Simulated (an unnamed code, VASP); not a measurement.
**Au in VASP and in the unnamed code**

```
Au
1.0
     0.00000    2.02408    2.02408
     2.02408    0.00000    2.02408
     2.02408    2.02408    0.00000
Au
1
Direct
  0.00000 0.00000 0.00000
```

Alike in both runs: functional LDA; k mesh 16 × 16 × 16; occupations fermi-dirac, width 0.15 eV; no spin polarisation.

The unnamed code relaxed the structure, and its values are those at the end. VASP's run is a single point on that final structure, the one shown.

|  | VASP | unnamed code |
| --- | --- | --- |
| version | VASP 6.6.1 | unnamed code |
| potentials or method | VASP PAW LDA potentials, release 64 (Au), cutoff 500 eV | scalar-relativistic, plane waves, PAW |
| valence electrons in the cell | 11 | 19 |

|  | VASP | unnamed code | unnamed code less VASP |
| --- | --- | --- | --- |
| gap on the k mesh at the Fermi level (eV) | none | none | - |
| pressure (GPa) | 0.5 | 0.0 | -0.51 |

LDA's correlation is that of Perdew and Zunger in VASP and of Perdew and Wang (1992) in the unnamed code. A gap of «none» marks a metal or a gap that the smearing closes. VASP's potentials hold 11 valence electrons a cell and the unnamed code's 19, so a difference there can come from the potentials and not from the codes.

Spin-orbit coupling is off throughout.

How long it took:

- unnamed code: 8.9 s of wall time on 4 threads of an Intel Xeon at 2.6 GHz (Ice Lake), started by `dft run input.yaml --threads 4 --pin off --max-ram 6144MiB --backend cpu --events-out ev --progress --plain --runs-dir out`.

Each run was timed once on a host shared with other jobs, which can slow it. The unnamed code's time covers its whole relaxation, of 4 steps. The unnamed code was a development build.
